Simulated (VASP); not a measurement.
Here is a VASP 6.6.1 calculation.

Contents of INCAR:

```
PREC     = Accurate       # precision mode
ENCUT    = 400            # plane-wave cutoff, eV
EDIFF    = 1E-6           # SCF threshold, eV
ISMEAR   = 0              # smearing method
SIGMA    = 0.05           # smearing width, eV
LREAL    = F              # projectors in reciprocal space
LASPH    = T              # aspherical terms in the spheres
NELM     = 120            # most SCF steps
ALGO     = Normal         # electronic algorithm
ISIF     = 2              # what is computed and relaxed
LWAVE    = F              # write WAVECAR
LCHARG   = F              # write CHGCAR
LDIPOL   = T            
IDIPOL   = 3            
DIPOL    = 0.5 0.5 0.403
GGA      = PE             # functional
IVDW     = 12             # dispersion correction
NBANDS   = 31             # bands
GGA_COMPAT= F            
NELMDL   = -8
```

Contents of KPOINTS:

```
regular mesh
0
Gamma
  9 9 1
```

The input POSCAR:

```
PtS2
1.0
    3.5412330581      0.0000000000      0.0000000000
   -1.7706165290      3.0667977890      0.0000000000
    0.0000000000      0.0000000000     22.4677902592
Pt S
2 4
Direct
    0.0000000000      0.0000000000      0.2555635200
    0.3333333333     -0.3333333333      0.5503809031
    0.3333333333      0.6666666667      0.3108403207
    0.6666666667      0.3333333333      0.2002867193
    0.6666666667      0.3333333333      0.6056577039
    1.0000000000      0.0000000000      0.4951041024
```

Potentials or basis: VASP PAW PBE potentials, release 64 (Pt, S).

Command:

```console
$ cat potpaw_PBE.64/Pt/POTCAR potpaw_PBE.64/S/POTCAR > POTCAR
$ mpirun -np 1 vasp_std > vasp.out
```

(1) What does it give for the largest force?

(2) What does it give for the band gap on the k mesh?

(3) Estimate the dispersion energy per atom.

Answers

(1) 0.044 eV/Å.

(2) 1.69 eV (least direct gap 1.77 eV).

(3) -0.300 eV.

Caveat: the cell differs from its parent crystal (layers slid over each other); spin-orbit coupling is left out, which moves the levels of the heavy elements.

Cost: the PBE+D3(BJ) single point behind this (6 atoms in its input) took 3.1 min on one MPI rank of Intel Xeon 8481C. The host was shared with other jobs.
